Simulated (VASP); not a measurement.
# ZnO (P6_3mc) in VASP: notebook, part 2 of 3

VASP 6.6.1. Earlier steps stand in the parts before.

**3. Single point, PBE (atoms displaced along a vibrational mode, the cell strained)**

INCAR

```
  PREC = Accurate
  ENCUT = 600
  EDIFF = 1E-6
  ISMEAR = 0
  SIGMA = 0.05
  LREAL = F
  LASPH = T
  NELM = 120
  ALGO = Normal
  ISIF = 2
  LWAVE = F
  LCHARG = F
  GGA = PE
  NBANDS = 26
  GGA_COMPAT = F
```

KPOINTS

```
regular mesh
0
Gamma
  9 9 6
```

POSCAR

```
ZnO
1.0
    3.2797238684      0.0000000000      0.0000000000
   -1.6398619342      2.8403241874      0.0000000000
    0.0000000000      0.0000000000      5.0465601497
Zn O
2 2
Direct
    0.3333333333      0.6666666667      0.0055170852
    0.6666666667      0.3333333333      0.5055170852
    0.3333333333      0.6666666667      0.3641273523
    0.6666666667      0.3333333333      0.8641273523
```

Potentials or basis: VASP PAW PBE potentials, release 64 (Zn, O).

Launch:

```
> cat potpaw_PBE.64/Zn/POTCAR potpaw_PBE.64/O/POTCAR > POTCAR
> mpirun -np 1 vasp_std > vasp.out
```

OUTCAR:

```text
PREC = Accurate
   ENCUT = 600
   EDIFF = 1E-6
   ISMEAR = 0
   LREAL = F
   LASPH = T
   NELM = 120
   ISIF = 2
   GGA = PE

 ion  position               nearest neighbor table
   1  0.333  0.667  0.006-   3 1.81   4 2.02   4 2.02   4 2.02
   2  0.667  0.333  0.506-   4 1.81   3 2.02   3 2.02   3 2.02
   3  0.333  0.667  0.364-   1 1.81   2 2.02   2 2.02   2 2.02
   4  0.667  0.333  0.864-   2 1.81   1 2.02   1 2.02   1 2.02

  LATTYP: Found a hexagonal cell.
 ALAT       =     3.2797238684
 C/A-ratio  =     1.5387149505

  Lattice vectors:

 A1 = (   3.2797238684,   0.0000000000,   0.0000000000)
 A2 = (  -1.6398619342,   2.8403241874,   0.0000000000)
 A3 = (   0.0000000000,   0.0000000000,   5.0465601497)

Analysis of symmetry for initial positions (statically):
=====================================================================
 Subroutine PRICEL returns:
 Original cell was already a primitive cell.

 Routine SETGRP: Setting up the symmetry group for a
 hexagonal supercell.

 Subroutine GETGRP returns: Found 12 space group operations
 (whereof  6 operations were pure point group operations)
 out of a pool of 24 trial point group operations.

The static configuration has the point symmetry C_3v.
 The point group associated with its full space group is C_6v.

Analysis of symmetry for dynamics (positions and initial velocities):
=====================================================================
 Subroutine PRICEL returns:
 Original cell was already a primitive cell.

 Routine SETGRP: Setting up the symmetry group for a
 hexagonal supercell.

 Subroutine GETGRP returns: Found 12 space group operations
 (whereof  6 operations were pure point group operations)
 out of a pool of 24 trial point group operations.

The dynamic configuration has the point symmetry C_3v.
 The point group associated with its full space group is C_6v.

 Subroutine INISYM returns: Found 12 space group operations
 (whereof  6 operations are pure point group operations),
 and found     1 'primitive' translations

----------------------------------------------------------------------------------------

                                     Primitive cell

  volume of cell :      47.0111

  direct lattice vectors                    reciprocal lattice vectors
     3.279723868  0.000000000  0.000000000     0.304903718  0.176036243  0.000000000
    -1.639861934  2.840324187  0.000000000     0.000000000  0.352072487  0.000000000
     0.000000000  0.000000000  5.046560150     0.000000000  0.000000000  0.198154777

  length of vectors
     3.279723868  3.279723868  5.046560150     0.352072487  0.352072487  0.198154777

  position of ions in fractional coordinates (direct lattice)
     0.333333333  0.666666667  0.005517085
     0.666666667  0.333333333  0.505517085
     0.333333333  0.666666667  0.364127352
     0.666666667  0.333333333  0.864127352

  ion indices of the primitive-cell ions
   primitive index   ion index
                 1           1
                 2           2
                 3           3
                 4           4

----------------------------------------------------------------------------------------

 KPOINTS: regular mesh

Automatic generation of k-mesh.
 Grid dimensions read from file:
 generate k-points for:    9    9    6

 Generating k-lattice:

  Cartesian coordinates                     Fractional coordinates (reciprocal lattice)
     0.033878191  0.019559583  0.000000000     0.111111111  0.000000000  0.000000000
     0.000000000  0.039119165  0.000000000     0.000000000  0.111111111  0.000000000
     0.000000000  0.000000000  0.033025796     0.000000000  0.000000000  0.166666667

  Length of vectors
     0.039119165  0.039119165  0.033025796

  Shift w.r.t. Gamma in fractional coordinates (k-lattice)
     0.000000000  0.000000000  0.000000000

 Subroutine IBZKPT returns following result:
 ===========================================

 Found     48 irreducible k-points:

 Following reciprocal coordinates:
            Coordinates               Weight
  0.000000  0.000000  0.000000      1.000000
  0.111111 -0.000000  0.000000      6.000000
  0.222222 -0.000000  0.000000      6.000000
  0.333333  0.000000  0.000000      6.000000
  0.444444 -0.000000  0.000000      6.000000
  0.111111  0.111111  0.000000      6.000000
[... 16 lines left out ...]
  0.333333  0.222222  0.166667     24.000000
  0.333333  0.333333  0.166667      4.000000
 [... further k-points ...]
   k-points           NKPTS =     48   k-points in BZ     NKDIM =     48   number of bands    NBANDS=     26
   number of dos      NEDOS =    301   number of ions     NIONS =      4
   total plane-waves  NPLWV =  31360
   dimension x,y,z NGX =    28 NGY =   28 NGZ =   40
   dimension x,y,z NGXF=    56 NGYF=   56 NGZF=   80
   ions per type =               2   2
   NGX,Y,Z   is equivalent  to a cutoff of  14.19, 14.19, 13.18 a.u.
   NGXF,Y,Z  is equivalent  to a cutoff of  28.39, 28.39, 26.35 a.u.
 SYSTEM =  unknown system
   PREC   = accura    normal or accurate (medium, high low for compatibility)
   ISTART =      0    job   : 0-new  1-cont  2-samecut
   ICHARG =      2    charge: 1-file 2-atom 10-const
   ISPIN  =      1    spin polarized calculation?
   LNONCOLLINEAR =      F non collinear calculations
   LSORBIT =      F    spin-orbit coupling
   LASPH  =      T    aspherical Exc in radial PAW
   ENCUT  =  600.0 eV  44.10 Ry    6.64 a.u.   6.55  6.55 10.08*2*pi/ulx,y,z
   NELM   =    120;   NELMIN=  2; NELMDL= -5     # of ELM steps
   EDIFF  = 0.1E-05   stopping-criterion for ELM
   LREAL  =      F    real-space projection
   EDIFFG = 0.1E-04   stopping-criterion for IOM
   NSW    =      0    number of steps for IOM
   IBRION =     -1    ionic relax: 0-MD 1-quasi-New 2-CG
   NFREE  =      0    steps in history (QN), initial steepest desc. (CG)
   ISIF   =      2    stress and relaxation
   ISYM   =      2    0-nonsym 1-usesym 2-fastsym
   POTIM  = 0.5000    time-step for ionic-motion
   TEBEG  =    0.0;   TEEND  =   0.0 temperature during run
   PSTRESS=    0.0 pullay stress
   NELECT =      36.0000    total number of electrons
   NUPDOWN=      -1.0000    fix difference up-down
   EMIN   =  10.00;   EMAX   =-10.00  energy-range for DOS
   EFERMI =   0.00;   METHOD = LEGACY
   ISMEAR =     0;   SIGMA  =   0.05  broadening in eV -4-tet -1-fermi 0-gaus
   EFERMI_NEDOS =   21; number of points for ismear=-14 and -15
   IALGO  =     38    algorithm
   IMIX   =      4    mixing-type and parameters
     AMIX     =   0.40;   BMIX     =  1.00
     AMIX_MAG =   1.60;   BMIX_MAG =  1.00
  volume/ion in A,a.u.               =      11.75        79.31
  Fermi-wavevector in a.u.,A,eV,Ry     =   1.497760  2.830355 30.521730  2.243284
  Thomas-Fermi vector in A             =   2.609606
   LORBIT       =      0    0 simple, 1 ext, 2 COOP (PROOUT), +10 PAW based schemes
   GGA     = PE    functional components
   LHFCALC =     F    Hartree Fock is set to
   AEXX    =    0.0000 exact exchange contribution
   IVDW    =     0    specifies the selected vdW correction
   LEPSILON=     F    determine dielectric tensor
   LRPA    =     F    only Hartree local field effects (RPA)
 non-spin polarized calculation
 Gauss-broadening in eV      SIGMA  =   0.05
  energy-cutoff  :      600.00
  volume of cell :       47.01
 maximum number of plane-waves:      1604
 NGX is ok and might be reduce to    28

 number of electron      36.0000003 magnetization

 Free energy of the ion-electron system (eV)
  ---------------------------------------------------
  ext. energy  EPLUGINS =         0.00000000
  ---------------------------------------------------
  free energy    TOTEN  =       -17.49196945 eV

  energy without entropy =      -17.49196945  energy(sigma->0) =      -17.49196945

 E-fermi :   1.6069     XC(G=0): -10.9688

 val. band max:        1.3713151431   @ k =   0.0000   0.0000   0.0000
 cond. band min:       2.1838946029   @ k =   0.0000   0.0000   0.0000
 fundamental gap:      0.8125794598
 Fermi energy:         1.6068710824

 k-point     1 :       0.0000    0.0000    0.0000
  band No.  band energies     occupation
      1     -16.9447      2.00000
      2     -16.1196      2.00000
      3      -4.6787      2.00000
      4      -4.4674      2.00000
      5      -4.3866      2.00000
      6      -4.3866      2.00000
[... 18 lines left out ...]
     25      15.3468      0.00000
     26      16.6195      0.00000
[... 644 lines left out ...]
      4      -4.4077      2.00000
      5      -4.4077      2.00000
      6      -3.7828      2.00000
[... 18 lines left out ...]
     25      14.8629      0.00000
     26      15.8664      0.00000

 [... further k-points ...]
[... 5 lines left out ...]
  --------------------------------------------------------------------------------------
  -------------------------------------------------------------------------------------
  Total        0.2864789      0.2864789      9.2480889      0.0000000      0.0000000      0.0000000
  in kB        9.7634346      9.7634346    315.1823814      0.0000000      0.0000000      0.0000000
  external PRESSURE =     111.5697502 kB  Pullay stress =       0.0000000 kB

 VOLUME and BASIS-vectors are now :
 -----------------------------------------------------------------------------
  energy-cutoff  :      600.00
  volume of cell :       47.01
      direct lattice vectors                 reciprocal lattice vectors
     3.279723868  0.000000000  0.000000000     0.304903718  0.176036243  0.000000000
    -1.639861934  2.840324187  0.000000000     0.000000000  0.352072487  0.000000000
     0.000000000  0.000000000  5.046560150     0.000000000  0.000000000  0.198154777

 POSITION                                       TOTAL-FORCE (eV/Angst)
 -----------------------------------------------------------------------------------
     -0.00000      1.89355      0.02784         0.000000     -0.000000     -2.010280
      1.63986      0.94677      2.55112        -0.000000      0.000000     -2.010280
     -0.00000      1.89355      1.83759         0.000000      0.000000      2.010280
      1.63986      0.94677      4.36087         0.000000      0.000000      2.010280
 -----------------------------------------------------------------------------------
    total drift:                               -0.000000      0.000000     -0.000713

  FREE ENERGIE OF THE ION-ELECTRON SYSTEM (eV)
  ---------------------------------------------------
  free  energy   TOTEN  =       -17.4919694531 eV

  energy  without entropy=      -17.4919694531  energy(sigma->0) =      -17.49196945
```

OSZICAR:

```text
N       E                     dE             d eps       ncg     rms          rms(c)
DAV:   1     0.316482481580E+03    0.31648E+03   -0.19843E+04  2544   0.224E+03
DAV:   2     0.139229209218E+02   -0.30256E+03   -0.28309E+03  2632   0.442E+02
DAV:   3    -0.201048610718E+02   -0.34028E+02   -0.33578E+02  2738   0.148E+02
DAV:   4    -0.208203107558E+02   -0.71545E+00   -0.71362E+00  2806   0.215E+01
DAV:   5    -0.208239043245E+02   -0.35936E-02   -0.35934E-02  2744   0.158E+00    0.159E+01
DAV:   6    -0.173124519294E+02    0.35115E+01   -0.66248E+00  3918   0.624E+01    0.977E+00
DAV:   7    -0.175311015298E+02   -0.21865E+00   -0.30381E+00  2554   0.173E+01    0.580E+00
DAV:   8    -0.175428680241E+02   -0.11766E-01   -0.51264E-01  3690   0.756E+00    0.169E+00
DAV:   9    -0.174890465850E+02    0.53821E-01   -0.10615E-01  3668   0.644E+00    0.304E-01
DAV:  10    -0.174918658536E+02   -0.28193E-02   -0.39200E-02  2534   0.134E+00    0.138E-01
DAV:  11    -0.174919191548E+02   -0.53301E-04   -0.58866E-04  2766   0.225E-01    0.310E-02
DAV:  12    -0.174919701836E+02   -0.51029E-04   -0.51820E-05  2596   0.562E-02    0.259E-02
DAV:  13    -0.174919694531E+02    0.73048E-06   -0.89180E-06  2618   0.254E-02
   1 F= -.17491969E+02 E0= -.17491969E+02  d E =-.133275E-13
```

stdout:

```text
POSCAR found type information on POSCAR ZnO
 POSCAR found :  2 types and       4 ions
 scaLAPACK will be used
 LDA part: xc-table for (Slater+PW92), standard interpolation
 POSCAR, INCAR and KPOINTS ok, starting setup
 FFT: planning ... GRIDC
 FFT: planning ... GRID_SOFT
 FFT: planning ... GRID
 WAVECAR not read
 entering main loop
```

Run time: 31 s. Hardware: 1 thread of Intel Xeon 8481C, shared host; peak memory 0.21 GiB.

Results:

- Free energy: -17.4920 eV
- Pressure: 11.2 GPa
- Largest force: 2.010 eV/Å
- Band gap on the k mesh: 0.81 eV

Forces on the atoms (eV/Å):
```
Zn   0.000  0.000 -2.010
Zn   0.000  0.000 -2.010
O    0.000  0.000  2.010
O    0.000  0.000  2.010
```

Stress tensor (GPa, compression positive):
```
 0.98  0.00  0.00
 0.00  0.98  0.00
 0.00  0.00 31.52
```

Levels at points of the mesh, in eV from the valence-band top:
```csv
k point,band 14,band 15,band 16,band 17,band 18,band 19,band 20,band 21,band 22,band 23
"(0.00, 0.00, 0.00)",-1.24,-1.24,-0.10,-0.10,0.00,0.81,5.17,8.75,12.54,12.54
"(0.00, 0.00, 0.50)",-2.18,-0.66,-0.66,-0.66,-0.66,3.47,3.47,10.69,10.69,12.84
```

Caveat: the cell differs from its parent crystal (atoms displaced along a vibrational mode, the cell strained); the stress differs along the axes, from 1 to 32 GPa; forces of over 1 eV/Å act on the atoms, so gaps and moduli don't describe the material at rest.

**4. Single point, PBE (atoms displaced along a vibrational mode, the cell strained)**

INCAR

```
SYSTEM = ZnO
ALGO = Normal
EDIFF = 1E-6
ENCUT = 600
GGA = PE
GGA_COMPAT = .FALSE.
ISIF = 2
ISMEAR = 0
LASPH = .TRUE.
LCHARG = .FALSE.
LREAL = .FALSE.
LWAVE = .FALSE.
NBANDS = 26
NELM = 120
PREC = Accurate
SIGMA = 0.05
```

KPOINTS

```
k-points
0
G
  9 9 6
  0 0 0
```

POSCAR

```
ZnO
1.0
    3.2797238684      0.0000000000      0.0000000000
   -1.6398619342      2.8403241874      0.0000000000
    0.0000000000      0.0000000000      5.0465601497
Zn O
2 2
Direct
    0.3333333333      0.6666666667     -0.0005384615
    0.6666666667      0.3333333333      0.4994615385
    0.3333333333      0.6666666667      0.3888733766
    0.6666666667      0.3333333333      0.8888733766
```

Potentials or basis: VASP PAW PBE potentials, release 64 (Zn, O).

Launch:

```
> cat potpaw_PBE.64/Zn/POTCAR potpaw_PBE.64/O/POTCAR > POTCAR
> mpirun -np 1 vasp_std > vasp.out
```

OUTCAR:

```text
SYSTEM = ZnO
   EDIFF = 1E-6
   ENCUT = 600
   GGA = PE
   ISIF = 2
   ISMEAR = 0
   LASPH = .TRUE.
   LREAL = .FALSE.
   NELM = 120
   PREC = Accurate

 ion  position               nearest neighbor table
   1  0.333  0.667  0.999-   3 1.97   4 1.97   4 1.97   4 1.97
   2  0.667  0.333  0.499-   4 1.97   3 1.97   3 1.97   3 1.97
   3  0.333  0.667  0.389-   1 1.97   2 1.97   2 1.97   2 1.97
   4  0.667  0.333  0.889-   2 1.97   1 1.97   1 1.97   1 1.97

  LATTYP: Found a hexagonal cell.
 ALAT       =     3.2797238684
 C/A-ratio  =     1.5387149505

  Lattice vectors:

 A1 = (   3.2797238684,   0.0000000000,   0.0000000000)
 A2 = (  -1.6398619342,   2.8403241874,   0.0000000000)
 A3 = (   0.0000000000,   0.0000000000,   5.0465601497)

Analysis of symmetry for initial positions (statically):
=====================================================================
 Subroutine PRICEL returns:
 Original cell was already a primitive cell.

 Routine SETGRP: Setting up the symmetry group for a
 hexagonal supercell.

 Subroutine GETGRP returns: Found 12 space group operations
 (whereof  6 operations were pure point group operations)
 out of a pool of 24 trial point group operations.

The static configuration has the point symmetry C_3v.
 The point group associated with its full space group is C_6v.

Analysis of symmetry for dynamics (positions and initial velocities):
=====================================================================
 Subroutine PRICEL returns:
 Original cell was already a primitive cell.

 Routine SETGRP: Setting up the symmetry group for a
 hexagonal supercell.

 Subroutine GETGRP returns: Found 12 space group operations
 (whereof  6 operations were pure point group operations)
 out of a pool of 24 trial point group operations.

The dynamic configuration has the point symmetry C_3v.
[... 116 lines left out ...]
   NUPDOWN=      -1.0000    fix difference up-down
   EMIN   =  10.00;   EMAX   =-10.00  energy-range for DOS
   EFERMI =   0.00;   METHOD = LEGACY
   ISMEAR =     0;   SIGMA  =   0.05  broadening in eV -4-tet -1-fermi 0-gaus
   EFERMI_NEDOS =   21; number of points for ismear=-14 and -15
   IALGO  =     38    algorithm
   IMIX   =      4    mixing-type and parameters
     AMIX     =   0.40;   BMIX     =  1.00
     AMIX_MAG =   1.60;   BMIX_MAG =  1.00
  volume/ion in A,a.u.               =      11.75        79.31
  Fermi-wavevector in a.u.,A,eV,Ry     =   1.497760  2.830355 30.521730  2.243284
  Thomas-Fermi vector in A             =   2.609606
   LORBIT       =      0    0 simple, 1 ext, 2 COOP (PROOUT), +10 PAW based schemes
   GGA     = PE    functional components
   LHFCALC =     F    Hartree Fock is set to
   AEXX    =    0.0000 exact exchange contribution
   IVDW    =     0    specifies the selected vdW correction
   LEPSILON=     F    determine dielectric tensor
   LRPA    =     F    only Hartree local field effects (RPA)
 non-spin polarized calculation
 Gauss-broadening in eV      SIGMA  =   0.05
  energy-cutoff  :      600.00
  volume of cell :       47.01
 maximum number of plane-waves:      1604
 NGX is ok and might be reduce to    28

 number of electron      36.0000013 magnetization

 Free energy of the ion-electron system (eV)
  ---------------------------------------------------
  ext. energy  EPLUGINS =         0.00000000
  ---------------------------------------------------
  free energy    TOTEN  =       -17.78025617 eV

  energy without entropy =      -17.78025617  energy(sigma->0) =      -17.78025617

 E-fermi :   1.5859     XC(G=0): -10.9764

 val. band max:        1.2846883207   @ k =   0.0000   0.0000   0.0000
 cond. band min:       2.1338136632   @ k =   0.0000   0.0000   0.0000
 fundamental gap:      0.8491253426
 Fermi energy:         1.5859246714

 k-point     1 :       0.0000    0.0000    0.0000
  band No.  band energies     occupation
      1     -16.8687      2.00000
      2     -16.0593      2.00000
      3      -4.4506      2.00000
      4      -4.4506      2.00000
      5      -4.2771      2.00000
      6      -4.2771      2.00000
[... 685 lines left out ...]
     25      14.7497      0.00000
     26      15.6998      0.00000

 [... further k-points ...]
[... 5 lines left out ...]
  --------------------------------------------------------------------------------------
  -------------------------------------------------------------------------------------
  Total        1.6474429      1.6474429      3.3742867      0.0000000      0.0000000     -0.0000000
  in kB       56.1461925     56.1461925    114.9984306      0.0000000      0.0000000     -0.0000000
  external PRESSURE =      75.7636052 kB  Pullay stress =       0.0000000 kB

 VOLUME and BASIS-vectors are now :
 -----------------------------------------------------------------------------
  energy-cutoff  :      600.00
  volume of cell :       47.01
      direct lattice vectors                 reciprocal lattice vectors
     3.279723868  0.000000000  0.000000000     0.304903718  0.176036243  0.000000000
    -1.639861934  2.840324187  0.000000000     0.000000000  0.352072487  0.000000000
     0.000000000  0.000000000  5.046560150     0.000000000  0.000000000  0.198154777

 POSITION                                       TOTAL-FORCE (eV/Angst)
 -----------------------------------------------------------------------------------
     -0.00000      1.89355      5.04384         0.000000      0.000000     -0.125841
      1.63986      0.94677      2.52056        -0.000000      0.000000     -0.125841
     -0.00000      1.89355      1.96247         0.000000     -0.000000      0.125841
      1.63986      0.94677      4.48575        -0.000000      0.000000      0.125841
 -----------------------------------------------------------------------------------
    total drift:                               -0.000000      0.000000      0.000787

  FREE ENERGIE OF THE ION-ELECTRON SYSTEM (eV)
  ---------------------------------------------------
  free  energy   TOTEN  =       -17.7802561688 eV

  energy  without entropy=      -17.7802561688  energy(sigma->0) =      -17.78025617
```

stdout:

```text
POSCAR found type information on POSCAR ZnO
 POSCAR found :  2 types and       4 ions
 scaLAPACK will be used
 LDA part: xc-table for (Slater+PW92), standard interpolation
 POSCAR, INCAR and KPOINTS ok, starting setup
 FFT: planning ... GRIDC
 FFT: planning ... GRID_SOFT
 FFT: planning ... GRID
 WAVECAR not read
 entering main loop
```

It took 37 s on 1 thread of Intel Xeon 8481C, shared host; peak memory 0.21 GiB.

Results:

| Property | Result |
| --- | --- |
| Free energy | -17.7803 eV |
| Pressure | 7.6 GPa |
| Largest force | 0.126 eV/Å |
| Band gap on the k mesh | 0.85 eV |

Forces on the atoms (eV/Å):
```
Zn   0.000  0.000 -0.126
Zn   0.000  0.000 -0.126
O    0.000  0.000  0.126
O    0.000  0.000  0.126
```

Caveat: the cell differs from its parent crystal (atoms displaced along a vibrational mode, the cell strained); the stress differs along the axes, from 6 to 11 GPa.

(Part 2 of 3 ends here.)
